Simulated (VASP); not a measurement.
# Al5Si11C11N5 (P1) in VASP: single point with r2SCAN

Aim: the single point of Al5Si11C11N5 with r2SCAN.

Everything below comes from runs of VASP 6.6.1. Logs are shortened: lines on timing, memory, paths and dates and some standing lists are left out, and cuts for length are marked.

## Step 1: The cell of the first run

The typed cell holds 96 atoms: a = 9.269 Å, b = 10.723 Å, c = 10.081 Å, α = 90.00°, β = 90.00°, γ = 90.00°.

## Step 2: Single point, r2SCAN

Input file POSCAR:

```
Al5Si11C11N5
1.0
    9.2694670000      0.0000000000      0.0000000000
    0.0000000000     10.7230770000      0.0000000000
    0.0000000000      0.0000000000     10.0810350000
Al Si N C
15 33 15 33
Direct
    0.1685120000      0.0855210000      0.2495230000
    0.3297510000      0.3302320000      0.2503860000
    0.1642950000      0.5837350000      0.2546360000
    0.8318780000      0.0867680000      0.2515350000
    0.6654190000      0.3364670000      0.7472490000
    0.5010700000      0.5831380000      0.2462110000
    0.6679830000      0.8305390000      0.2461700000
    0.6641170000      0.8322200000      0.7478890000
    0.9957830000      0.1641700000      0.5023560000
    0.3358840000      0.1653010000      0.0004470000
    0.1628740000      0.4135740000      0.4950320000
    0.1649960000      0.4149110000      0.0030010000
    0.6612980000      0.1677150000      0.9982740000
    0.4987910000      0.4159930000      0.5008590000
    0.3359740000      0.6668130000      0.4988720000
    0.1653000000      0.0847440000      0.7511550000
    0.0000510000      0.3362510000      0.2493440000
    0.9973610000      0.3331300000      0.7512040000
    0.4957370000      0.0841610000      0.2512230000
    0.4983960000      0.0810650000      0.7484990000
    0.3350210000      0.3353420000      0.7555320000
    0.1675560000      0.5838970000      0.7463460000
    0.0002830000      0.8317290000      0.2471720000
    0.0010360000      0.8336860000      0.7457210000
    0.8354870000      0.0838930000      0.7498000000
    0.6659070000      0.3314270000      0.2506640000
    0.4995310000      0.5812690000      0.7521840000
    0.3366910000      0.8331560000      0.2480120000
    0.3347590000      0.8318620000      0.7493960000
    0.8341520000      0.5820450000      0.2473720000
    0.8311740000      0.5817870000      0.7451460000
    0.9996690000      0.1664490000      0.9986150000
    0.3324040000      0.1670820000      0.4978440000
    0.0012020000      0.6655680000      0.4975860000
    0.9982030000      0.6644760000      0.9978930000
    0.6670630000      0.1654000000      0.5021970000
    0.5000970000      0.4164070000      0.0003710000
    0.3339890000      0.6688340000      0.0008310000
    0.1695580000      0.9182920000      0.4940070000
    0.1692940000      0.9166790000      0.0005150000
    0.8348630000      0.4150040000      0.4948450000
    0.8317400000      0.4162670000      0.9997490000
    0.6650150000      0.6643910000      0.4996480000
    0.6701190000      0.6661330000      0.0015770000
    0.4982910000      0.9184690000      0.4977980000
    0.5007200000      0.9192130000      0.0000280000
    0.8307230000      0.9151000000      0.5020290000
    0.8332620000      0.9157590000      0.9995190000
    0.9938660000      0.1702320000      0.1788400000
    0.1647040000      0.4167720000      0.7025330000
    0.6627380000      0.1700630000      0.1910210000
    0.5102300000      0.4117970000      0.1836730000
    0.1593430000      0.9090760000      0.1805650000
    0.1656150000      0.9140680000      0.6903550000
    0.6760810000      0.6599830000      0.1824340000
    0.8474940000      0.9198590000      0.1788350000
    0.3335600000      0.3261480000      0.4430690000
    0.1621280000      0.5944550000      0.9325430000
    0.0007560000      0.8333350000      0.9370200000
    0.8228710000      0.0740290000      0.4401480000
    0.8388220000      0.0762030000      0.9430030000
    0.6669200000      0.3413360000      0.9466670000
    0.5094280000      0.5850210000      0.4343180000
    0.0000660000      0.1668860000      0.6990130000
    0.3408970000      0.1621750000      0.1912620000
    0.3296350000      0.1687510000      0.6882900000
    0.1583260000      0.4146540000      0.1916280000
    0.9884920000      0.6744430000      0.1790740000
    0.0004580000      0.6694720000      0.6913260000
    0.6692300000      0.1589060000      0.6893650000
    0.4887490000      0.4209990000      0.6926850000
    0.3330510000      0.6743140000      0.1815180000
    0.3329670000      0.6667330000      0.6990120000
    0.8284130000      0.4146960000      0.1850920000
    0.8441260000      0.4202180000      0.6823590000
    0.6647510000      0.6576270000      0.6851080000
    0.4966040000      0.9213400000      0.1852700000
    0.4873660000      0.9191600000      0.6831950000
    0.8452810000      0.9212250000      0.6897590000
    0.1691180000      0.0794090000      0.4443640000
    0.1542670000      0.0745030000      0.9377280000
    0.9894520000      0.3292270000      0.4305890000
    0.9865380000      0.3275090000      0.9355420000
    0.5038430000      0.0855040000      0.4389010000
    0.5030020000      0.0749060000      0.9299550000
    0.3409890000      0.3390370000      0.9366180000
    0.1613310000      0.5864850000      0.4474860000
    0.9984090000      0.8372840000      0.4348070000
    0.6713270000      0.3268480000      0.4334340000
    0.5027160000      0.5839270000      0.9443490000
    0.3333710000      0.8406270000      0.4326100000
    0.3296030000      0.8333320000      0.9369200000
    0.8304750000      0.5849900000      0.4340020000
    0.8348290000      0.5821530000      0.9351390000
    0.6671840000      0.8320160000      0.4435440000
    0.6715500000      0.8319470000      0.9503820000
```

Input file INCAR.step1:

```
SYSTEM = Al5Si11C11N5
PREC = Accurate
ENCUT = 520
ISMEAR = -1
SIGMA = 0.05
LREAL = Auto
LASPH = .TRUE.
NELM = 80
NBANDS = 246
GGA = PE
ALGO = Normal
EDIFF = 1E-4
LWAVE = .TRUE.
LCHARG = .FALSE.
```

Input file INCAR.step2:

```
SYSTEM = Al5Si11C11N5
PREC = Accurate
ENCUT = 520
EDIFF = 1E-7
ISMEAR = -1
SIGMA = 0.05
LREAL = Auto
LASPH = .TRUE.
NELM = 80
ALGO = Normal
ISIF = 2
LWAVE = .FALSE.
LCHARG = .FALSE.
METAGGA = R2SCAN
LMIXTAU = .TRUE.
NBANDS = 246
ISTART = 1
```

Input file KPOINTS:

```
Automatic mesh
0
G
  1 1 1
  0 0 0
```

Potentials or basis: VASP PAW PBE potentials, release 64 (Al, Si, N, C).

Run with:

```console
$ cat potpaw_PBE.64/Al/POTCAR potpaw_PBE.64/Si/POTCAR potpaw_PBE.64/N/POTCAR potpaw_PBE.64/C/POTCAR > POTCAR
$ cp INCAR.step1 INCAR
$ mpirun -np 1 vasp_gam > vasp.out
$ cp INCAR.step2 INCAR
$ mpirun -np 1 vasp_gam > vasp.out
```

OUTCAR:

```text
SYSTEM = Al5Si11C11N5
   PREC = Accurate
   ENCUT = 520
   EDIFF = 1E-7
   ISMEAR = -1
   LREAL = Auto
   LASPH = .TRUE.
   NELM = 80
   ISIF = 2
   METAGGA = R2SCAN
   ISTART = 1

 ion  position               nearest neighbor table
   1  0.169  0.086  0.250-  65 1.89  80 1.97  49 1.99  53 2.02   2 3.02  19 3.03  39 3.05  33 3.06
                            10 3.07  40 3.10  32 3.10  17 3.11   4 3.12  28 3.12   9 3.13  23 3.14
   2  0.330  0.330  0.250-  65 1.90  67 1.92  57 1.94  52 2.00   1 3.02  11 3.05  33 3.05  19 3.05
                            17 3.06  12 3.06  10 3.08  14 3.11  37 3.11  26 3.12   3 3.12   6 3.14
   3  0.164  0.584  0.255-  67 1.92  87 1.94  72 1.98  68 2.04  34 3.01  11 3.03  17 3.06  30 3.06
                            15 3.06  23 3.06  28 3.12  12 3.12   2 3.12   6 3.12  35 3.13  38 3.14
   4  0.832  0.087  0.252-  49 1.90  51 1.90  60 1.91  56 1.94  26 3.04   9 3.06  36 3.07  17 3.10
                            32 3.11  19 3.12   1 3.12  47 3.12  13 3.13  48 3.13   7 3.14  23 3.15
   5  0.665  0.336  0.747-  71 1.95  70 1.99  75 1.99  62 2.01  27 3.04  31 3.05  14 3.05  21 3.06
                            36 3.08  18 3.08  42 3.10  37 3.10  41 3.11  13 3.11  25 3.13  20 3.15
   6  0.501  0.583  0.246-  63 1.90  55 1.93  52 1.94  72 1.95  44 3.05  37 3.06  38 3.06   7 3.07
                            28 3.08  30 3.09  43 3.10  26 3.10  15 3.10   3 3.12  14 3.13   2 3.14
   7  0.668  0.831  0.246-  55 1.94  77 1.96  95 1.99  56 2.04  44 3.03  48 3.06  28 3.07   6 3.07
                            46 3.08  30 3.08  23 3.08  43 3.12  47 3.12  45 3.13   4 3.14  19 3.15
   8  0.664  0.832  0.748-  76 1.98  78 1.99  79 2.02  96 2.04  47 3.05  29 3.05  20 3.08  43 3.08
                            27 3.09  45 3.09  31 3.10  46 3.10  48 3.11  44 3.12  24 3.12  25 3.13
   9  0.996  0.164  0.502-  82 1.91  80 1.94  60 1.97  64 1.98  25 3.03  36 3.05   4 3.06  41 3.08
[... 9 lines left out ...]
  14  0.499  0.416  0.501-  57 1.90  63 1.94  71 1.94  89 1.98   5 3.05  43 3.08  33 3.08  15 3.08
                            27 3.09  26 3.10  21 3.11  36 3.11   2 3.11  11 3.11  41 3.12   6 3.13
  15  0.336  0.667  0.499-  87 1.91  63 1.94  91 1.98  73 2.02  43 3.05   3 3.06  22 3.07  29 3.08
                            14 3.08  45 3.09  28 3.09  34 3.10   6 3.10  39 3.11  27 3.11  11 3.15
  16  0.165  0.085  0.751-  64 1.84  66 1.88  81 1.89  54 1.93  25 3.06  32 3.06   9 3.08  18 3.09
                            20 3.09  10 3.09  40 3.09  24 3.09  21 3.11  33 3.11  29 3.13  39 3.15
  17  0.000  0.336  0.249-  67 1.79  82 1.83  74 1.91  49 1.92  11 3.02  41 3.03  12 3.04  30 3.05
                             2 3.06   3 3.06  42 3.08   4 3.10  26 3.10   1 3.11  32 3.12   9 3.15
  18  0.997  0.333  0.751-  75 1.84  50 1.86  64 1.86  83 1.86  25 3.07  32 3.07  42 3.07   5 3.08
                            31 3.08  16 3.09   9 3.09  12 3.10  41 3.12  22 3.12  11 3.13  21 3.13
  19  0.496  0.084  0.251-  65 1.77  77 1.87  84 1.89  51 1.90   1 3.03  33 3.04   2 3.05  45 3.06
                            10 3.06  28 3.07  26 3.09  46 3.09  13 3.11  36 3.11   4 3.12   7 3.15
  20  0.498  0.081  0.748-  85 1.83  78 1.86  70 1.89  66 1.92  45 3.07  36 3.07  29 3.07  46 3.07
                             8 3.08  13 3.08  16 3.09  10 3.09  33 3.10  21 3.12  25 3.12   5 3.15
  21  0.335  0.335  0.756-  71 1.81  86 1.83  50 1.88  66 1.91  37 3.03  27 3.05   5 3.06  10 3.07
                            12 3.07  22 3.09  14 3.11  16 3.11  20 3.12  18 3.13  11 3.19
  22  0.168  0.584  0.746-  73 1.84  50 1.85  58 1.88  69 1.88  34 3.07  15 3.07  29 3.08  27 3.08
                            21 3.09  24 3.09  35 3.11  18 3.12  31 3.12  11 3.12  38 3.13  12 3.16
  23  0.000  0.832  0.247-  53 1.82  68 1.82  56 1.84  88 1.89   3 3.06  48 3.07  40 3.08   7 3.08
                            39 3.08  35 3.09  30 3.09  34 3.09  28 3.12   1 3.14  47 3.14   4 3.15
  24  0.001  0.834  0.746-  79 1.81  54 1.84  69 1.84  59 1.93  47 3.05  34 3.08  25 3.09  22 3.09
                            16 3.09  29 3.09  39 3.11  48 3.12   8 3.12  35 3.12  31 3.13  40 3.13
  25  0.835  0.084  0.750-  64 1.84  70 1.84  79 1.85  61 1.95   9 3.03  16 3.06  32 3.06  18 3.07
                            36 3.07  47 3.08  24 3.09  48 3.10  13 3.11  20 3.12   8 3.13   5 3.13
  26  0.666  0.331  0.251-  52 1.81  51 1.83  89 1.84  74 1.87   4 3.04  41 3.05  19 3.09  13 3.09
                            37 3.09  14 3.10  42 3.10  17 3.10  36 3.10   6 3.10  30 3.11   2 3.12
  27  0.500  0.581  0.752-  71 1.82  76 1.86  73 1.87  90 1.94   5 3.04  21 3.05  37 3.06  31 3.07
                            22 3.08  38 3.09  29 3.09  14 3.09   8 3.09  43 3.10  44 3.11  15 3.11
  28  0.337  0.833  0.248-  72 1.83  91 1.86  77 1.87  53 1.96  38 3.05  39 3.06  46 3.07  19 3.07
                            45 3.07   7 3.07  40 3.07   6 3.08  15 3.09   3 3.12  23 3.12   1 3.12
  29  0.335  0.832  0.749-  78 1.82  73 1.84  92 1.89  54 1.89   8 3.05  20 3.07  22 3.08  38 3.08
[... 383 lines left out ...]
   EFERMI_NEDOS =   21; number of points for ismear=-14 and -15
   IALGO  =     38    algorithm
   IMIX   =      4    mixing-type and parameters
     AMIX     =   0.40;   BMIX     =  1.00
     AMIX_MAG =   1.60;   BMIX_MAG =  1.00
  volume/ion in A,a.u.               =      10.44        70.44
  Fermi-wavevector in a.u.,A,eV,Ry     =   1.189119  2.247110 19.238706  1.414005
  Thomas-Fermi vector in A             =   2.325234
   LORBIT       =      0    0 simple, 1 ext, 2 COOP (PROOUT), +10 PAW based schemes
   METAGGA = R2SCAN    functional components
   LHFCALC =     F    Hartree Fock is set to
   AEXX    =    0.0000 exact exchange contribution
   IVDW    =     0    specifies the selected vdW correction
   LEPSILON=     F    determine dielectric tensor
   LRPA    =     F    only Hartree local field effects (RPA)
 non-spin polarized calculation
  energy-cutoff  :      520.00
  volume of cell :     1002.03
 maximum number of plane-waves:     13489
 NGX is ok and might be reduce to    70

 number of electron     384.0000000 magnetization

 Free energy of the ion-electron system (eV)
  ---------------------------------------------------
  ext. energy  EPLUGINS =         0.00000000
  ---------------------------------------------------
  free energy    TOTEN  =      -908.47525165 eV

  energy without entropy =     -908.47525165  energy(sigma->0) =     -908.47525165

 E-fermi :   9.2321     XC(G=0): -11.7338

 val. band max:        8.0317074127   @ k =   0.0000   0.0000   0.0000
 cond. band min:      10.8297480170   @ k =   0.0000   0.0000   0.0000
 fundamental gap:      2.7980406042
 Fermi energy:         9.2321153737

 k-point     1 :       0.0000    0.0000    0.0000
  band No.  band energies     occupation
      1     -10.9383      2.00000
      2     -10.0824      2.00000
      3      -9.8293      2.00000
      4      -9.7465      2.00000
      5      -9.6787      2.00000
      6      -9.4717      2.00000
[... 196 lines left out ...]
    203      12.1072      0.00000
    204      12.1818      0.00000
 [bands above 204 left out]

------------------------ aborting loop because EDIFF is reached ----------------------------------------

  FORCE on cell =-STRESS in cart. coord.  units (eV):
  Direction    XX          YY          ZZ          XY          YZ          ZX
  --------------------------------------------------------------------------------------
  -------------------------------------------------------------------------------------
  Total        4.0237711    -12.0082193     -5.5858371     -2.4098149      0.6338541     -2.3072388
  in kB        6.4337553    -19.2003826     -8.9313999     -3.8531415      1.0134925     -3.6891288
  external PRESSURE =      -7.2326757 kB  Pullay stress =       0.0000000 kB

 VOLUME and BASIS-vectors are now :
 -----------------------------------------------------------------------------
  energy-cutoff  :      520.00
  volume of cell :     1002.03
      direct lattice vectors                 reciprocal lattice vectors
     9.269467000  0.000000000  0.000000000     0.107881068  0.000000000  0.000000000
     0.000000000 10.723077000  0.000000000     0.000000000  0.093256814  0.000000000
     0.000000000  0.000000000 10.081035000     0.000000000  0.000000000  0.099196164

 POSITION                                       TOTAL-FORCE (eV/Angst)
 -----------------------------------------------------------------------------------
      1.56202      0.91705      2.51545         0.120529      0.075257     -0.037642
      3.05662      3.54110      2.52415        -0.075902     -0.040811     -0.092740
      1.52293      6.25944      2.56699         0.001402     -0.039079     -0.019700
      7.71107      0.93042      2.53573        -0.007482      0.034551     -0.079877
      6.16808      3.60796      7.53304        -0.034049      0.070207     -0.101681
      4.64465      6.25303      2.48206         0.058695      0.065752     -0.029522
[... 88 lines left out ...]
      6.18444      8.92177      4.47138         0.013792      0.085436      0.081955
      6.22491      8.92103      9.58083         0.105318      0.099289      0.102686
 -----------------------------------------------------------------------------------
    total drift:                                0.026059     -0.035695     -0.041238

  FREE ENERGIE OF THE ION-ELECTRON SYSTEM (eV)
  ---------------------------------------------------
  free  energy   TOTEN  =      -908.4752516548 eV

  energy  without entropy=     -908.4752516547  energy(sigma->0) =     -908.47525165
```

It took 23 min on 1 thread of AMD EPYC 7R13 (Zen 3), shared host; peak memory 1 GiB.

Results:

* Free energy: -908.4753 eV
* Pressure: -0.7 GPa
* Largest force: 0.267 eV/Å
* Band gap on the k mesh: 2.80 eV

Forces on the atoms (eV/Å):
```
Al   0.121  0.075 -0.038
Al  -0.076 -0.041 -0.093
Al   0.001 -0.039 -0.020
Al  -0.007  0.035 -0.080
Al  -0.034  0.070 -0.102
Al   0.059  0.066 -0.030
Al  -0.031  0.060 -0.044
Al  -0.007  0.053 -0.080
Al   0.061 -0.001 -0.056
Al   0.076 -0.052  0.009
Al  -0.023  0.016 -0.148
Al   0.035 -0.115  0.026
Al  -0.047 -0.079 -0.049
Al  -0.016 -0.058 -0.010
Al  -0.121 -0.112 -0.097
Si  -0.107  0.168 -0.016
Si   0.116  0.145  0.045
Si  -0.011  0.006  0.000
Si  -0.168  0.045 -0.139
Si   0.041 -0.021  0.053
Si   0.086  0.083  0.031
Si   0.050  0.131 -0.051
Si   0.011 -0.025 -0.091
Si  -0.019  0.045 -0.080
Si   0.055  0.059 -0.188
Si   0.000  0.046 -0.025
Si  -0.026  0.005 -0.142
Si   0.057 -0.060 -0.015
Si   0.050  0.011 -0.025
Si  -0.071  0.097 -0.055
Si  -0.008  0.009 -0.092
Si  -0.048  0.008 -0.001
Si  -0.049 -0.025 -0.023
Si   0.175 -0.174 -0.103
Si  -0.024 -0.091  0.014
Si  -0.031 -0.055 -0.005
Si  -0.009 -0.080 -0.084
Si   0.014  0.041  0.081
Si   0.041  0.059 -0.213
Si   0.006  0.030 -0.041
Si   0.082 -0.115 -0.007
Si  -0.055 -0.089 -0.081
Si  -0.043 -0.048 -0.046
Si   0.017 -0.009 -0.037
Si  -0.020 -0.082  0.014
Si   0.021  0.105 -0.038
Si  -0.047 -0.017 -0.072
Si  -0.060 -0.068  0.013
N   -0.052 -0.118 -0.006
N   -0.049 -0.037  0.086
N    0.118 -0.046  0.016
N    0.039 -0.075  0.042
N   -0.069 -0.032 -0.014
N   -0.075 -0.103  0.111
N    0.012 -0.099  0.045
N   -0.048 -0.068 -0.006
N   -0.012  0.063  0.047
N   -0.038  0.111  0.060
N   -0.037  0.053 -0.003
N    0.035  0.027 -0.006
N    0.029  0.044  0.090
N    0.041  0.116  0.089
N    0.001  0.110  0.016
C    0.003 -0.151  0.084
C    0.031 -0.080  0.069
C   -0.009 -0.068  0.047
C   -0.036 -0.137  0.047
C    0.042 -0.003  0.025
C    0.044 -0.067  0.075
C    0.031 -0.128  0.008
C    0.037 -0.056  0.041
C    0.026 -0.038  0.002
C   -0.077 -0.104  0.086
C   -0.052 -0.068  0.038
C   -0.020 -0.020  0.059
C    0.047 -0.155  0.053
C    0.032 -0.116  0.052
C   -0.002 -0.083  0.025
C    0.034 -0.063  0.045
C   -0.025  0.013  0.035
C   -0.029  0.037  0.069
C    0.055  0.079  0.021
C   -0.017  0.044  0.052
C    0.021  0.067  0.039
C    0.021  0.014  0.035
C   -0.009  0.143  0.040
C   -0.033  0.128  0.087
C    0.022  0.145  0.016
C   -0.075  0.058  0.031
C   -0.016  0.074  0.077
C   -0.028  0.135  0.056
C   -0.062  0.056  0.060
C   -0.021  0.091  0.018
C    0.031  0.105  0.085
C    0.014  0.085  0.082
C    0.105  0.099  0.103
```

Levels at points of the mesh, in eV from the valence-band top:
```tsv
k point	band 188	band 189	band 190	band 191	band 192	band 193	band 194	band 195	band 196	band 197
(0.00, 0.00, 0.00)	-0.43	-0.42	-0.28	-0.10	0.00	2.80	2.81	2.91	3.33	3.43
```

Caveat: the k points lie up to 0.68 Å⁻¹ apart; the PAW data sets were made with another functional, which shifts forces and pressure a little. A k mesh can miss the band edges.
